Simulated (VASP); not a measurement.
Here is a VASP 6.6.1 calculation.

Contents of INCAR:

```
SYSTEM = Be4Sb3
PREC = Accurate
ENCUT = 600
EDIFF = 1E-7
ISMEAR = 0
SIGMA = 0.1
LREAL = .FALSE.
LASPH = .TRUE.
NELM = 120
ALGO = Normal
ISIF = 3
LWAVE = .FALSE.
LCHARG = .FALSE.
GGA = PE
IBRION = 2
NSW = 90
EDIFFG = -0.04
GGA_COMPAT = .FALSE.
NELMIN = 4
```

The input KPOINTS:

```
Automatic mesh
0
G
  4 4 4
  0 0 0
```

File POSCAR:

```
Be4Sb3
1.0
   -3.2022022300      3.2022022300      3.2022022300
    3.2022022300     -3.2022022300      3.2022022300
    3.2022022300      3.2022022300     -3.2022022300
Be Sb
4 3
Direct
    0.5000000000      0.5000000000      0.5000000000
    0.0000000000      0.0000000000      0.5000000000
    0.0000000000      0.5000000000      0.0000000000
    0.5000000000      0.0000000000      0.0000000000
    0.0000000000      0.5000000000      0.5000000000
    0.5000000000      0.0000000000      0.5000000000
    0.5000000000      0.5000000000      0.0000000000
```

Potentials or basis: VASP PAW PBE potentials, release 64 (Be, Sb).

The run is started by

```sh
$ cat potpaw_PBE.64/Be/POTCAR potpaw_PBE.64/Sb/POTCAR > POTCAR
$ mpirun -np 1 vasp_std > vasp.out
```

Estimate the band gap on the k mesh.

zero (an odd number of electrons rules out a gap without spin polarisation).

Predict the relaxed cell.

a = 5.572 Å, b = 5.572 Å, c = 5.572 Å, α = 109.47°, β = 109.47°, γ = 109.47°.

Estimate the space group after relaxing (to 0.1 Å).

Im-3m (No. 229).

Estimate the relaxed volume.

19.03 Å³/atom.

Step by step:
```csv
step,energy change (eV),largest force (eV/Å),pressure (GPa),volume (Å³)
1,0.0000,0.0000,0.82,131.34
2,-0.0046,0.0000,-0.01,133.18
```

Caveat: spin-orbit coupling is left out, which moves the levels of the heavy elements; an odd number of electrons without spin polarisation forces a metal; a magnetic or distorted state may lie lower.

The PBE cell relaxation behind this (7 atoms in its input) took 1.7 min on one MPI rank of Intel Xeon 8481C. The host was shared with other jobs.
